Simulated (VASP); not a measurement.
A run of VASP 6.6.1 is set up as follows.

INCAR

```
PREC = Accurate
ENCUT = 450
EDIFF = 1E-7
ISMEAR = 0
SIGMA = 0.05
LREAL = F
LASPH = T
NELM = 120
ALGO = Normal
ISIF = 2
LWAVE = F
LCHARG = F
LDIPOL = T
IDIPOL = 3
DIPOL = 0.5 0.5 0.501
GGA = PE
IVDW = 12
IBRION = 2
NSW = 60
EDIFFG = -0.04
GGA_COMPAT = F
NELMIN = 4
NELMDL = -8
```

The input KPOINTS:

```
Automatic mesh
0
Gamma
  9 9 1
```

The input POSCAR:

```
SnSeS
1.0
    3.7602027100      0.0000000000      0.0000000000
   -1.8801013600      3.2564310700      0.0000000000
    0.0000000000      0.0000000000     26.3992460649
Se Sn S
2 2 2
Direct
    0.0000000000      0.0000000000      0.3219788921
    0.0000000000      0.0000000000      0.5630473302
    0.3333333300      0.6666666600      0.3822304957
    0.3333333300      0.6666666600      0.6232989338
    0.6666666700      0.3333333400      0.4369526698
    0.6666666700      0.3333333400      0.6780211079
```

Potentials or basis: VASP PAW PBE potentials, release 64 (Se, Sn_d, S).

Launch:

```console
$ cat potpaw_PBE.64/Se/POTCAR potpaw_PBE.64/Sn_d/POTCAR potpaw_PBE.64/S/POTCAR > POTCAR
$ mpirun -np 1 vasp_std > vasp.out
```

Task: Estimate the band gap on the k mesh.

Result: 0.90 eV (least direct gap 1.24 eV).

Task: Estimate the energy gained by relaxing.

Result: 6.5 meV/atom.

Task: Predict the dispersion energy per atom.

Result: -0.292 eV.

Step by step:
```csv
step,energy change (eV),largest force (eV/Å),pressure (GPa)
1,0.0000,0.3219,0.09
2,-0.0085,0.1638,-0.13
3,-0.0101,0.1677,-0.27
4,-0.0118,0.0536,-0.36
5,-0.0118,0.0517,-0.36
6,-0.0122,0.0500,-0.35
7,-0.0134,0.0535,-0.34
8,-0.0156,0.0748,-0.30
9,-0.0195,0.1153,-0.23
10,-0.0247,0.1983,-0.09
11,-0.0243,0.3627,0.21
12,-0.0265,0.2711,0.04
13,-0.0267,0.2696,0.04
14,-0.0272,0.2651,0.04
15,-0.0282,0.2562,0.04
16,-0.0300,0.2383,0.05
17,-0.0330,0.2012,0.06
18,-0.0354,0.1710,0.09
19,-0.0366,0.1416,0.06
20,-0.0387,0.0542,-0.03
21,-0.0371,0.1178,-0.21
22,-0.0390,0.0219,-0.09
```

Caveat: spin-orbit coupling is left out, which moves the levels of the heavy elements.

The PBE+D3(BJ) relaxation behind this (6 atoms in its input) took 39 min on one MPI rank of Intel Xeon 8259CL. The host was shared with other jobs.
